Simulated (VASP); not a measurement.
# PdPt3S8 (P-3m1) in VASP: further runs, part 2 of 2

VASP 6.6.1. Earlier steps stand in the parts before.

### Step 3. Single point, PBE+U

INCAR

```
ALGO = Normal
EDIFF = 1E-6
ENCUT = 500
GGA = PE
GGA_COMPAT = False
ISIF = 2
ISMEAR = 0
LASPH = True
LCHARG = False
LDAU = True
LDAUJ = 0 0 0
LDAUL = -1 2 -1
LDAUPRINT = 1
LDAUTYPE = 2
LDAUU = 0 5 0
LMAXMIX = 4
LREAL = False
LWAVE = False
NBANDS = 56
NELM = 200
PREC = Accurate
SIGMA = 0.02
```

KPOINTS

```
k-points
0
Gamma
  6 6 4
```

POSCAR

```
PdPt3S8
1.0
    7.1377161208      0.0000000000      0.0000000000
   -3.5688580604      6.1814434856      0.0000000000
    0.0000000000      0.0000000000      6.4676126845
Pd Pt S
1 3 8
Direct
    0.0000000000      0.0000000000      0.0000000000
    0.0000000000      0.5000000000      0.0000000000
    0.5000000000      0.5000000000      0.0000000000
    0.5000000000      0.0000000000      0.0000000000
    0.3333333333      0.6666666667      0.8076219873
    0.3327983216      0.1663991608      0.8084134905
    0.8336008392      0.6672016784      0.8084134905
    0.8336008392      0.1663991608      0.8084134905
    0.1663991608      0.8336008392      0.1915865095
    0.1663991608      0.3327983216      0.1915865095
    0.6672016784      0.8336008392      0.1915865095
    0.6666666667      0.3333333333      0.1923780127
```

Potentials or basis: VASP PAW PBE potentials, release 64 (Pd, Pt, S).

Command:

```
cat potpaw_PBE.64/Pd/POTCAR potpaw_PBE.64/Pt/POTCAR potpaw_PBE.64/S/POTCAR > POTCAR
mpirun -np 1 vasp_std > vasp.out
```

OUTCAR:

```text
EDIFF = 1E-6
   ENCUT = 500
   GGA = PE
   ISIF = 2
   ISMEAR = 0
   LASPH = True
   LREAL = False
   NELM = 200
   PREC = Accurate

 ion  position               nearest neighbor table
   1  0.000  0.000  0.000-   7 2.40  10 2.40   9 2.40   8 2.40   6 2.40  11 2.40
   2  0.000  0.500  0.000-   8 2.41   9 2.41   7 2.41  10 2.41   5 2.41  12 2.41
   3  0.500  0.500  0.000-   6 2.41  11 2.41  10 2.41   7 2.41   5 2.41  12 2.41
   4  0.500  0.000  0.000-   6 2.41  11 2.41   9 2.41   8 2.41   5 2.41  12 2.41
   5  0.333  0.667  0.808-   4 2.41   2 2.41   3 2.41
   6  0.333  0.166  0.808-   1 2.40   3 2.41   4 2.41
   7  0.834  0.667  0.808-   1 2.40   2 2.41   3 2.41
   8  0.834  0.166  0.808-   1 2.40   2 2.41   4 2.41
   9  0.166  0.834  0.192-   1 2.40   2 2.41   4 2.41
  10  0.166  0.333  0.192-   1 2.40   2 2.41   3 2.41
  11  0.667  0.834  0.192-   1 2.40   3 2.41   4 2.41
  12  0.667  0.333  0.192-   4 2.41   2 2.41   3 2.41

  LATTYP: Found a hexagonal cell.
 ALAT       =     7.1377161208
 C/A-ratio  =     0.9061179480

  Lattice vectors:

 A1 = (   7.1377161208,   0.0000000000,   0.0000000000)
 A2 = (  -3.5688580604,   6.1814434856,   0.0000000000)
 A3 = (   0.0000000000,   0.0000000000,   6.4676126845)

Analysis of symmetry for initial positions (statically):
=====================================================================
 Subroutine PRICEL returns:
 Original cell was already a primitive cell.

 Routine SETGRP: Setting up the symmetry group for a
 hexagonal supercell.

 Subroutine GETGRP returns: Found 12 space group operations
 (whereof 12 operations were pure point group operations)
 out of a pool of 24 trial point group operations.

The static configuration has the point symmetry D_3d.

Analysis of symmetry for dynamics (positions and initial velocities):
=====================================================================
 Subroutine PRICEL returns:
 Original cell was already a primitive cell.

 Routine SETGRP: Setting up the symmetry group for a
 hexagonal supercell.

 Subroutine GETGRP returns: Found 12 space group operations
 (whereof 12 operations were pure point group operations)
 out of a pool of 24 trial point group operations.

The dynamic configuration has the point symmetry D_3d.

 Subroutine INISYM returns: Found 12 space group operations
 (whereof 12 operations are pure point group operations),
 and found     1 'primitive' translations

----------------------------------------------------------------------------------------

                                     Primitive cell

[... 123 lines left out ...]
   EFERMI =   0.00;   METHOD = LEGACY
   ISMEAR =     0;   SIGMA  =   0.02  broadening in eV -4-tet -1-fermi 0-gaus
   EFERMI_NEDOS =   21; number of points for ismear=-14 and -15
   IALGO  =     38    algorithm
   IMIX   =      4    mixing-type and parameters
     AMIX     =   0.40;   BMIX     =  1.00
     AMIX_MAG =   1.60;   BMIX_MAG =  1.00
  volume/ion in A,a.u.               =      23.78       160.48
  Fermi-wavevector in a.u.,A,eV,Ry     =   1.106041  2.090115 16.644378  1.223327
  Thomas-Fermi vector in A             =   2.242537
   LORBIT       =      0    0 simple, 1 ext, 2 COOP (PROOUT), +10 PAW based schemes
 LDA+U is selected, type is set to LDAUTYPE =  2
   angular momentum for each species LDAUL =    -1    2   -1
   U (eV)           for each species LDAUU =   0.0  5.0  0.0
   J (eV)           for each species LDAUJ =   0.0  0.0  0.0
   GGA     = PE    functional components
   LHFCALC =     F    Hartree Fock is set to
   AEXX    =    0.0000 exact exchange contribution
   IVDW    =     0    specifies the selected vdW correction
   LEPSILON=     F    determine dielectric tensor
   LRPA    =     F    only Hartree local field effects (RPA)
 non-spin polarized calculation
 Gauss-broadening in eV      SIGMA  =   0.02
  energy-cutoff  :      500.00
  volume of cell :      285.36
 maximum number of plane-waves:      7277
 NGX is ok and might be reduce to    54
   NGX = 27   NGY = 27   NGZ = 23

atom =   2  type =  2  l = 2

 onsite density matrix

spin component  1
[... 83 lines left out ...]
  o =  0.6774  v =  0.0000  0.7974  0.0018  0.0000 -0.6034  0.0000  0.0000  0.0000  0.0000  0.0000      0.0000  0.0000  0.0000  0.0000  0.0000  0.0000  0.0000  0.0000  0.0000  0.0000
  o =  0.6774  v =  0.0000  0.0000  0.0000  0.0000  0.0000  0.0000  0.7974  0.0018  0.0000 -0.6034      0.0000  0.0000  0.0000  0.0000  0.0000  0.0000  0.0000  0.0000  0.0000  0.0000
  o =  0.6787  v =  0.0000  0.0000  0.0000  0.0000  0.0000 -0.6034  0.0000  0.0000  0.7974  0.0000      0.0000  0.0000  0.0000  0.0000  0.0000  0.0000  0.0000  0.0000  0.0000  0.0000
  o =  0.6787  v = -0.6034  0.0000  0.0000  0.7974  0.0000  0.0000  0.0000  0.0000  0.0000  0.0000      0.0000  0.0000  0.0000  0.0000  0.0000  0.0000  0.0000  0.0000  0.0000  0.0000
  o =  0.9424  v =  0.0000  0.2755 -0.8908  0.0000  0.3614  0.0000  0.0000  0.0000  0.0000  0.0000      0.0000  0.0000  0.0000  0.0000  0.0000  0.0000  0.0000  0.0000  0.0000  0.0000
  o =  0.9424  v =  0.0000  0.0000  0.0000  0.0000  0.0000  0.0000  0.2755 -0.8908  0.0000  0.3614      0.0000  0.0000  0.0000  0.0000  0.0000  0.0000  0.0000  0.0000  0.0000  0.0000
  o =  0.9434  v = -0.7974  0.0000 -0.0000 -0.6034 -0.0000  0.0000  0.0000  0.0000  0.0000  0.0000      0.0000  0.0000  0.0000  0.0000  0.0000  0.0000  0.0000  0.0000  0.0000  0.0000
  o =  0.9434  v =  0.0000  0.0000  0.0000  0.0000  0.0000 -0.7974  0.0000 -0.0000 -0.6034 -0.0000      0.0000  0.0000  0.0000  0.0000  0.0000  0.0000  0.0000  0.0000  0.0000  0.0000
  o =  0.9436  v =  0.0000  0.0000  0.0000  0.0000  0.0000  0.0000 -0.5369 -0.4544  0.0000 -0.7108      0.0000  0.0000  0.0000  0.0000  0.0000  0.0000  0.0000  0.0000  0.0000  0.0000
  o =  0.9436  v =  0.0000 -0.5369 -0.4544  0.0000 -0.7108  0.0000  0.0000  0.0000  0.0000  0.0000      0.0000  0.0000  0.0000  0.0000  0.0000  0.0000  0.0000  0.0000  0.0000  0.0000

 number of electron      88.0000004 magnetization

 Free energy of the ion-electron system (eV)
  ---------------------------------------------------
  ext. energy  EPLUGINS =         0.00000000
  ---------------------------------------------------
  free energy    TOTEN  =       -50.36100529 eV

  energy without entropy =      -50.36100529  energy(sigma->0) =      -50.36100529

 E-fermi :   3.0628     XC(G=0):  -8.9080

 val. band max:        2.9496027174   @ k =   0.3333   0.1667   0.0000
 cond. band min:       4.0904202048   @ k =   0.5000   0.0000   0.2500
 fundamental gap:      1.1408174873
 Fermi energy:         3.0628261827

 k-point     1 :       0.0000    0.0000    0.0000
  band No.  band energies     occupation
      1     -10.8418      2.00000
      2      -9.4154      2.00000
      3      -9.3590      2.00000
      4      -9.3590      2.00000
      5      -9.0194      2.00000
      6      -9.0149      2.00000
[... 1405 lines left out ...]
     55      10.1243      0.00000
     56      10.3013      0.00000

------------------------ aborting loop because EDIFF is reached ----------------------------------------

  FORCE on cell =-STRESS in cart. coord.  units (eV):
  Direction    XX          YY          ZZ          XY          YZ          ZX
  --------------------------------------------------------------------------------------
  -------------------------------------------------------------------------------------
  Total       -5.2820655     -5.2820655     -2.9806994      0.0000000      0.0000000      0.0000000
  in kB      -29.6565883    -29.6565883    -16.7353805      0.0000000      0.0000000      0.0000000
  external PRESSURE =     -25.3495190 kB  Pullay stress =       0.0000000 kB

 VOLUME and BASIS-vectors are now :
 -----------------------------------------------------------------------------
  energy-cutoff  :      500.00
  volume of cell :      285.36
      direct lattice vectors                 reciprocal lattice vectors
     7.137716121  0.000000000  0.000000000     0.140100837  0.080887256  0.000000000
    -3.568858060  6.181443486  0.000000000     0.000000000  0.161774511  0.000000000
     0.000000000  0.000000000  6.467612684     0.000000000  0.000000000  0.154616556

 POSITION                                       TOTAL-FORCE (eV/Angst)
 -----------------------------------------------------------------------------------
      0.00000      0.00000      0.00000         0.000000     -0.000000     -0.000000
     -1.78443      3.09072      0.00000         0.000000     -0.000000     -0.000000
      1.78443      3.09072      0.00000         0.000000     -0.000000     -0.000000
      3.56886      0.00000      0.00000         0.000000     -0.000000     -0.000000
     -0.00000      4.12096      5.22339         0.000000     -0.000000      0.382897
      1.78156      1.02859      5.22851         0.202119      0.116693      0.257698
      3.56886      4.12427      5.22851         0.000000     -0.233387      0.257698
      5.35615      1.02859      5.22851        -0.202119      0.116693      0.257698
     -1.78729      5.15286      1.23911         0.202119     -0.116693     -0.257698
     -0.00000      2.05717      1.23911        -0.000000      0.233387     -0.257698
      1.78729      5.15286      1.23911        -0.202119     -0.116693     -0.257698
      3.56886      2.06048      1.24423         0.000000     -0.000000     -0.382897
 -----------------------------------------------------------------------------------
    total drift:                                0.000000      0.000000      0.000000

  FREE ENERGIE OF THE ION-ELECTRON SYSTEM (eV)
  ---------------------------------------------------
  free  energy   TOTEN  =       -50.3610052895 eV

  energy  without entropy=      -50.3610052895  energy(sigma->0) =      -50.36100529
```

Run time: 15 min. Hardware: 1 thread of Intel Xeon 8259CL, shared host; peak memory 0.56 GiB.

What came out:

```
Free energy            : -50.3610 eV
Pressure               : -2.5 GPa
Largest force          : 0.383 eV/Å
Band gap on the k mesh : 1.14 eV, indirect (least direct gap 1.29 eV)
```

Forces in eV/Å, atoms in the order of the input:
```
Pd   0.000  0.000  0.000
Pt   0.000  0.000  0.000
Pt   0.000  0.000  0.000
Pt   0.000  0.000  0.000
S    0.000  0.000  0.383
S    0.202  0.117  0.258
S    0.000 -0.233  0.258
S   -0.202  0.117  0.258
S    0.202 -0.117 -0.258
S    0.000  0.233 -0.258
S   -0.202 -0.117 -0.258
S    0.000  0.000 -0.383
```

Levels at points of the mesh, in eV from the valence-band top:
```
           k point  band 40  band 41  band 42  band 43  band 44  band 45  band 46  band 47  band 48  band 49
(0.00, 0.00, 0.00)    -1.52    -1.50    -0.27    -0.20    -0.20     2.09     2.09     2.51     2.70     2.70
(0.50, 0.00, 0.00)    -0.60    -0.59    -0.56    -0.24    -0.21     1.18     1.61     1.66     1.74     1.89
(0.00, 0.00, 0.50)    -1.22    -1.17    -1.02    -0.21    -0.21     2.14     2.14     2.64     2.70     2.70
(0.50, 0.00, 0.50)    -0.73    -0.58    -0.58    -0.43    -0.41     1.16     1.55     1.73     1.86     1.90
```

Eigenvalues of the final occupation matrices:
```
    site  spin  trace               eigenvalues
site 2 d     1   4.19  0.68 0.68 0.94 0.94 0.94
site 2 d     2   4.19  0.68 0.68 0.94 0.94 0.94
site 3 d     1   4.19  0.68 0.68 0.94 0.94 0.94
site 3 d     2   4.19  0.68 0.68 0.94 0.94 0.94
site 4 d     1   4.19  0.68 0.68 0.94 0.94 0.94
site 4 d     2   4.19  0.68 0.68 0.94 0.94 0.94
```

Caveat: spin-orbit coupling is left out, which moves the levels of the heavy elements; this functional lacks dispersion, which binds the layers, so the pressure and a relaxed spacing across them are unreliable. A k mesh can miss the band edges.
